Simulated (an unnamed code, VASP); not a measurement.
**Two plane-wave programs on CaB6**

```
Ca B
1.0
     4.28181    0.00000    0.00000
     0.00000    4.28181    0.00000
     0.00000    0.00000    4.28181
Ca B
1 6
Direct
  0.00000 0.00000 0.00000
  0.20395 0.50000 0.50000
  0.50000 0.20395 0.50000
  0.79605 0.50000 0.50000
  0.50000 0.79605 0.50000
  0.50000 0.50000 0.20395
  0.50000 0.50000 0.79605
```

Alike in both runs: functional PBE; k mesh 8 × 8 × 8; occupations gaussian, width 0.01 eV; no spin polarisation.

The unnamed code relaxed the structure, and its values are those at the end. VASP's run is a single point on that final structure, the one shown.

|  | VASP | unnamed code |
| --- | --- | --- |
| version | VASP 6.6.1 | unnamed code |
| potentials or method | VASP PAW PBE potentials, release 64 (Ca_sv, B) | scalar-relativistic, plane waves, PAW |
| plane-wave cutoff (eV) | 520 | 420 |
| valence electrons in the cell | 28 | 28 |

The unnamed code gave:

* gap on the k mesh at the Fermi level (eV): 0.13
* least direct gap on the mesh (eV): 0.13
* pressure (GPa): -11.9
* rms of the force components (eV/Å): 0.000

Problem. What did VASP give for the same quantities?

Solution. gap on the k mesh at the Fermi level (eV): 0.13; least direct gap on the mesh (eV): 0.13; pressure (GPa): -11.9; rms of the force components (eV/Å): 0.007.

With one functional, cell and mesh, what is left measures potentials, basis and numerics. The unnamed code's warnings: stress scf threshold loose.

How long it took:

- unnamed code: 7.4 s of wall time on 1 thread of an Intel Xeon at 2.3 GHz, started by `dft run input.yaml --threads 1 --pin off --max-ram 2560MiB --backend cpu --events-out ev --progress --plain --runs-dir out`.

Each time is that of a single run on a shared host, so it is rough. The unnamed code's time covers its whole relaxation, of 4 steps. The unnamed code was a development build.
